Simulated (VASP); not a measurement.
# Fe (Fd-3m) in VASP: further runs

Runs on Fe. Level: PBE. Tasks: relaxation of cell and atoms, single point.

Program: VASP 6.6.1. These are calculated values, not measurements. Logs are shortened: lines on timing, memory, paths and dates and some standing lists are left out, and cuts for length are marked.

## 1. The cell of the first run

The structure is cubic, space group Fd-3m (No. 227). Conventional cell: a = 4.751 Å, b = 4.751 Å, c = 4.751 Å, α = 90.00°, β = 90.00°, γ = 90.00°. Fe (site symmetry -43m) has 4 Fe at 2.06 Å within 2.7 Å.

This isn't the form of Fe at room conditions, which is bcc.

## 2. Relaxation of cell and atoms, PBE

INCAR reads:

```
  PREC = Accurate
  ENCUT = 690
  EDIFF = 1E-7
  ISMEAR = 0
  SIGMA = 0.1
  LREAL = F
  LASPH = T
  NELM = 120
  ALGO = Normal
  ISIF = 3
  LWAVE = F
  LCHARG = F
  GGA = PE
  IBRION = 2
  NSW = 90
  EDIFFG = -0.04
  GGA_COMPAT = F
  NELMIN = 4
```

KPOINTS reads:

```
Automatic mesh
0
Gamma
  6 6 6
```

POSCAR reads:

```
Fe
1.0
    0.0000000000      2.3755431895      2.3755431895
    2.3755431895      0.0000000000      2.3755431895
    2.3755431895      2.3755431895      0.0000000000
Fe
2
Direct
    0.5000000000      0.5000000000      0.5000000000
    0.7500000000      0.7500000000      0.7500000000
```

Potentials or basis: VASP PAW PBE potentials, release 64 (Fe_sv).

Command:

```sh
> cat potpaw_PBE.64/Fe_sv/POTCAR > POTCAR
> mpirun -np 1 vasp_std > vasp.out
```

OUTCAR:

```text
PREC = Accurate
   ENCUT = 690
   EDIFF = 1E-7
   ISMEAR = 0
   LREAL = F
   LASPH = T
   NELM = 120
   ISIF = 3
   GGA = PE
   IBRION = 2
   NSW = 90
   EDIFFG = -0.04
   NELMIN = 4

 ion  position               nearest neighbor table
   1  0.500  0.500  0.500-   2 2.06   2 2.06   2 2.06   2 2.06
   2  0.750  0.750  0.750-   1 2.06   1 2.06   1 2.06   1 2.06

  LATTYP: Found a face centered cubic cell.
 ALAT       =     4.7510863790

  Lattice vectors:

 A1 = (   0.0000000000,   2.3755431895,   2.3755431895)
 A2 = (   2.3755431895,   0.0000000000,   2.3755431895)
 A3 = (   2.3755431895,   2.3755431895,   0.0000000000)

Analysis of symmetry for initial positions (statically):
=====================================================================
 Subroutine PRICEL returns:
 Original cell was already a primitive cell.

 Routine SETGRP: Setting up the symmetry group for a
 face centered cubic supercell.

 Subroutine GETGRP returns: Found 48 space group operations
 (whereof 24 operations were pure point group operations)
 out of a pool of 48 trial point group operations.

The static configuration has the point symmetry T_d .
 The point group associated with its full space group is O_h .

Analysis of symmetry for dynamics (positions and initial velocities):
=====================================================================
 Subroutine PRICEL returns:
 Original cell was already a primitive cell.

 Routine SETGRP: Setting up the symmetry group for a
 face centered cubic supercell.

 Subroutine GETGRP returns: Found 48 space group operations
 (whereof 24 operations were pure point group operations)
 out of a pool of 48 trial point group operations.

The dynamic configuration has the point symmetry T_d .
 The point group associated with its full space group is O_h .

 Subroutine INISYM returns: Found 48 space group operations
 (whereof 24 operations are pure point group operations),
 and found     1 'primitive' translations

----------------------------------------------------------------------------------------

                                     Primitive cell

  volume of cell :      26.8114

  direct lattice vectors                    reciprocal lattice vectors
     0.000000000  2.375543190  2.375543190    -0.210478177  0.210478177  0.210478177
[... 65 lines left out ...]
   NGX,Y,Z   is equivalent  to a cutoff of  14.85, 14.85, 14.85 a.u.
   NGXF,Y,Z  is equivalent  to a cutoff of  29.69, 29.69, 29.69 a.u.
 SYSTEM =  unknown system
   PREC   = accura    normal or accurate (medium, high low for compatibility)
   ISTART =      0    job   : 0-new  1-cont  2-samecut
   ICHARG =      2    charge: 1-file 2-atom 10-const
   ISPIN  =      1    spin polarized calculation?
   LNONCOLLINEAR =      F non collinear calculations
   LSORBIT =      F    spin-orbit coupling
   LASPH  =      T    aspherical Exc in radial PAW
   ENCUT  =  690.0 eV  50.71 Ry    7.12 a.u.   7.20  7.20  7.20*2*pi/ulx,y,z
   NELM   =    120;   NELMIN=  4; NELMDL= -5     # of ELM steps
   EDIFF  = 0.1E-06   stopping-criterion for ELM
   LREAL  =      F    real-space projection
   EDIFFG = -.4E-01   stopping-criterion for IOM
   NSW    =     90    number of steps for IOM
   IBRION =      2    ionic relax: 0-MD 1-quasi-New 2-CG
   NFREE  =      1    steps in history (QN), initial steepest desc. (CG)
   ISIF   =      3    stress and relaxation
   ISYM   =      2    0-nonsym 1-usesym 2-fastsym
   POTIM  = 0.5000    time-step for ionic-motion
   TEBEG  =    0.0;   TEEND  =   0.0 temperature during run
   PSTRESS=    0.0 pullay stress
   NELECT =      32.0000    total number of electrons
   NUPDOWN=      -1.0000    fix difference up-down
   EMIN   =  10.00;   EMAX   =-10.00  energy-range for DOS
   EFERMI =   0.00;   METHOD = LEGACY
   ISMEAR =     0;   SIGMA  =   0.10  broadening in eV -4-tet -1-fermi 0-gaus
   EFERMI_NEDOS =   21; number of points for ismear=-14 and -15
   IALGO  =     38    algorithm
   IMIX   =      4    mixing-type and parameters
     AMIX     =   0.40;   BMIX     =  1.00
     AMIX_MAG =   1.60;   BMIX_MAG =  1.00
  volume/ion in A,a.u.               =      13.41        90.47
  Fermi-wavevector in a.u.,A,eV,Ry     =   1.736542  3.281588 41.029419  3.015577
  Thomas-Fermi vector in A             =   2.809937
   LORBIT       =      0    0 simple, 1 ext, 2 COOP (PROOUT), +10 PAW based schemes
   GGA     = PE    functional components
   LHFCALC =     F    Hartree Fock is set to
   AEXX    =    0.0000 exact exchange contribution
   IVDW    =     0    specifies the selected vdW correction
   LEPSILON=     F    determine dielectric tensor
   LRPA    =     F    only Hartree local field effects (RPA)
 conjugate gradient relaxation of ions
 non-spin polarized calculation
 Gauss-broadening in eV      SIGMA  =   0.10
  energy-cutoff  :      690.00
  volume of cell :       26.81
 maximum number of plane-waves:      1113
 NGX is ok and might be reduce to    30
   NGX = 15   NGY = 15   NGZ = 15

--------------------------------------- Ionic step        1  -------------------------------------------

 number of electron      32.0000027 magnetization

 Free energy of the ion-electron system (eV)
  ---------------------------------------------------
  ext. energy  EPLUGINS =         0.00000000
  ---------------------------------------------------
  free energy    TOTEN  =       -14.06479255 eV

  energy without entropy =      -14.05266086  energy(sigma->0) =      -14.05872671

------------------------ aborting loop because EDIFF is reached ----------------------------------------

  FORCE on cell =-STRESS in cart. coord.  units (eV):
  Direction    XX          YY          ZZ          XY          YZ          ZX
  --------------------------------------------------------------------------------------
  -------------------------------------------------------------------------------------
  Total        2.1595459      2.1595459      2.1595459      0.0000000      0.0000000      0.0000000
  in kB      129.0488800    129.0488800    129.0488800      0.0000000      0.0000000      0.0000000
  external PRESSURE =     129.0488800 kB  Pullay stress =       0.0000000 kB
[... 59 lines left out ...]
--------------------------------------- Ionic step        3  -------------------------------------------

 number of electron      31.9999991 magnetization

 Free energy of the ion-electron system (eV)
  ---------------------------------------------------
  ext. energy  EPLUGINS =         0.00000000
  ---------------------------------------------------
  free energy    TOTEN  =       -14.13489869 eV

  energy without entropy =      -14.12101030  energy(sigma->0) =      -14.12795450

 E-fermi :   8.6510     XC(G=0): -12.0199

 val. band max:        8.5346309577   @ k =   0.3333   0.1667   0.0000
 cond. band min:       8.6774597746   @ k =   0.5000   0.1667   0.0000
 fundamental gap:      0.1428288170
 Fermi energy:         8.6510165610

 k-point     1 :       0.0000    0.0000    0.0000
  band No.  band energies     occupation
      1     -78.4773      2.00000
      2     -78.0702      2.00000
      3     -44.6761      2.00000
      4     -44.6761      2.00000
      5     -44.6761      2.00000
      6     -44.0671      2.00000
[... 386 lines left out ...]
  FREE ENERGIE OF THE ION-ELECTRON SYSTEM (eV)
  ---------------------------------------------------
  free  energy   TOTEN  =       -14.1348986905 eV

  energy  without entropy=      -14.1210103042  energy(sigma->0) =      -14.12795450

 reached required accuracy - stopping structural energy minimisation
```

OSZICAR:

```text
N       E                     dE             d eps       ncg     rms          rms(c)
DAV:   1     0.761767538401E+03    0.76177E+03   -0.24199E+04   640   0.302E+03
DAV:   2     0.500121179145E+02   -0.71176E+03   -0.69868E+03   640   0.958E+02
DAV:   3    -0.117913126562E+02   -0.61803E+02   -0.58518E+02   780   0.342E+02
[... 34 lines left out ...]
DAV:   8    -0.141349082130E+02   -0.12027E-04   -0.64855E-05   868   0.136E-01    0.279E-02
DAV:   9    -0.141348997380E+02    0.84750E-05   -0.64394E-05   900   0.118E-01    0.528E-03
DAV:  10    -0.141348990579E+02    0.68008E-06   -0.12858E-06   648   0.190E-02    0.219E-03
DAV:  11    -0.141348986895E+02    0.36845E-06   -0.43126E-07   592   0.788E-03    0.223E-04
DAV:  12    -0.141348986905E+02   -0.10641E-08   -0.20677E-08   356   0.348E-03
   3 F= -.14134899E+02 E0= -.14127954E+02  d E =-.701061E-01
```

It took 49 s on 1 thread of Intel Xeon Platinum 8488C (Sapphire Rapids), shared host; peak memory 0.16 GiB.

What came out:

| Quantity | Value |
| --- | --- |
| Free energy | -14.1349 eV |
| Relaxed volume | 14.35 Å³/atom |
| Relaxed cell | a = 3.436 Å, b = 3.436 Å, c = 3.436 Å, α = 60.00°, β = 60.00°, γ = 60.00° |
| Space group after relaxing (to 0.1 Å) | Fd-3m (No. 227) |
| Energy gained by relaxing | 35.1 meV/atom |
| Ionic steps | 3 |
| Pressure after relaxing | -0.2 GPa |
| Band gap on the k mesh | zero (bands 16 and 17 overlap by 0.68 eV) |

Step by step:
```
step  energy change (eV)  largest force (eV/Å)  pressure (GPa)  volume (Å³)
   1              0.0000                0.0000           12.90        26.81
   2              0.0329                0.0000          -11.93        31.22
   3             -0.0701                0.0000           -0.20        28.69
```

Final structure:
```
Fe
1.0
     0.00000    2.42991    2.42991
     2.42991    0.00000    2.42991
     2.42991    2.42991    0.00000
Fe
2
Direct
  0.50000 0.50000 0.50000
  0.75000 0.75000 0.75000
```

Caveat: the k points lie up to 0.37 Å⁻¹ apart in the final cell, too coarse for converged energies and pressures of a metal; the run has no spin polarisation.

## 3. Single point, PBE

This run uses another cell than the first one, of 14.46 Å³/atom.

INCAR reads:

```
SYSTEM = Fe
ALGO = Normal
EDIFF = 1E-6
ENCUT = 690
GGA = PE
GGA_COMPAT = .False.
ISIF = 2
ISMEAR = 0
LASPH = .True.
LCHARG = .True.
LELF = .True.
LREAL = .False.
LVHAR = .True.
LWAVE = .False.
NBANDS = 23
NELM = 120
PREC = Accurate
SIGMA = 0.1
```

KPOINTS reads:

```
k-points
0
Gamma
  14 14 14
  0 0 0
```

POSCAR reads:

```
Fe
1.0
    0.0000000000      2.4365235877      2.4365235877
    2.4365235877      0.0000000000      2.4365235877
    2.4365235877      2.4365235877      0.0000000000
Fe
2
Direct
    0.0000000000      0.0000000000      0.0000000000
    0.2500000000      0.2500000000      0.2500000000
```

Potentials or basis: VASP PAW PBE potentials, release 64 (Fe_sv).

Command:

```sh
> cat potpaw_PBE.64/Fe_sv/POTCAR > POTCAR
> mpirun -np 1 vasp_std > vasp.out
```

Wall time 48 s (1 thread of AMD EPYC 9R45 (Zen 5), shared host); peak memory 0.19 GiB.

Results (log left out):

| Property | Result |
| --- | --- |
| Free energy | -14.1548 eV |
| Pressure | -1.2 GPa |
| Band gap on the k mesh | zero (bands 16 and 17 overlap by 0.68 eV) |

Levels at points of the mesh, in eV from the Fermi level:
| k point | band 14 | band 15 | band 16 | band 17 | band 18 | band 19 |
| --- | --- | --- | --- | --- | --- | --- |
| (0.00, 0.00, 0.00) | -2.44 | -0.39 | -0.39 | -0.39 | 1.26 | 1.26 |
| (0.50, 0.00, 0.00) | -2.46 | -1.12 | 0.18 | 0.18 | 1.00 | 1.00 |
| (0.50, 0.50, 0.00) | -1.40 | -0.72 | -0.72 | 1.21 | 1.21 | 2.73 |

Caveat: the run has no spin polarisation. Spin polarisation is off, so any magnetic state and its effect on volume and gap are missing.

The gap in the log of VASP goes by the Fermi energy; the results here count the filled bands.